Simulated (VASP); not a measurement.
Wanted: the native input for a VASP 6.6.1 run.

| Property | Result |
| --- | --- |
| Task | single point |
| Functional | r2SCAN |
| Potentials or basis | VASP PAW PBE potentials, release 64 (S, W_sv, Se) |
| Cutoff | 440 eV |
| k mesh | 12 × 12 × 1 |
| Occupations | gaussian, width 0.04 eV |
| Spin | no spin polarisation |
| Dipole correction | yes |
| Further INCAR settings | ALGO = Normal; EDIFF = 1e-06; NBANDS = 20 |

The system is WSeS, a slab with vacuum.

```xyz
3
Lattice="3.2530 0.0000 0.0000 -1.6265 2.8172 0.0000 0.0000 0.0000 26.1800" Properties=species:S:1:pos:R:3 pbc="T T T"
S     1.6265    0.9391    7.5646
W     0.0000    1.8781    9.0888
Se    1.6265    0.9391   10.7810
```

These files were run (other wordings do the same):

POSCAR

```
WSeS
1.0
    3.2529876266      0.0000000000      0.0000000000
   -1.6264938133      2.8171699228      0.0000000000
    0.0000000000      0.0000000000     26.1800000000
S W Se
1 1 1
Direct
    0.6666666667      0.3333333333      0.2889464534
    0.3333333333      0.6666666667      0.3471662293
    0.6666666667      0.3333333333      0.4118045092
```

INCAR.step1

```
PREC = Accurate
ENCUT = 440
ISMEAR = 0
SIGMA = 0.04
LREAL = F
LASPH = T
NELM = 120
LDIPOL = T
IDIPOL = 3
DIPOL = 0.5 0.5 0.349
NBANDS = 20
GGA = PE
ALGO = Normal
EDIFF = 1E-5
LWAVE = T
LCHARG = F
GGA_COMPAT = F
NELMDL = -8
```

INCAR.step2

```
PREC = Accurate
ENCUT = 440
EDIFF = 1E-6
ISMEAR = 0
SIGMA = 0.04
LREAL = F
LASPH = T
NELM = 120
ALGO = Normal
ISIF = 2
LWAVE = F
LCHARG = F
LDIPOL = T
IDIPOL = 3
DIPOL = 0.5 0.5 0.349
METAGGA = R2SCAN
LMIXTAU = T
NBANDS = 20
ISTART = 1
GGA_COMPAT = F
```

KPOINTS

```
regular mesh
0
Gamma
  12 12 1
```

Potentials or basis: VASP PAW PBE potentials, release 64 (S, W_sv, Se).

Command:

```bash
$ cat potpaw_PBE.64/S/POTCAR potpaw_PBE.64/W_sv/POTCAR potpaw_PBE.64/Se/POTCAR > POTCAR
$ cp INCAR.step1 INCAR
$ mpirun -np 1 vasp_std > vasp.out
$ cp INCAR.step2 INCAR
$ mpirun -np 1 vasp_std > vasp.out
```

It gave:

```yaml
Largest_force: 0.047 eV/Å
Band_gap_on_the_k_mesh: 1.76 eV (least direct gap 1.77 eV)
```

Caveat: the PAW data sets were made with another functional, which shifts forces and pressure a little; spin-orbit coupling is left out, which moves the levels of the heavy elements.

Run time: 6.5 min on 1 thread of Intel Xeon 8481C, with other jobs on the host, peak memory 0.4 GiB.
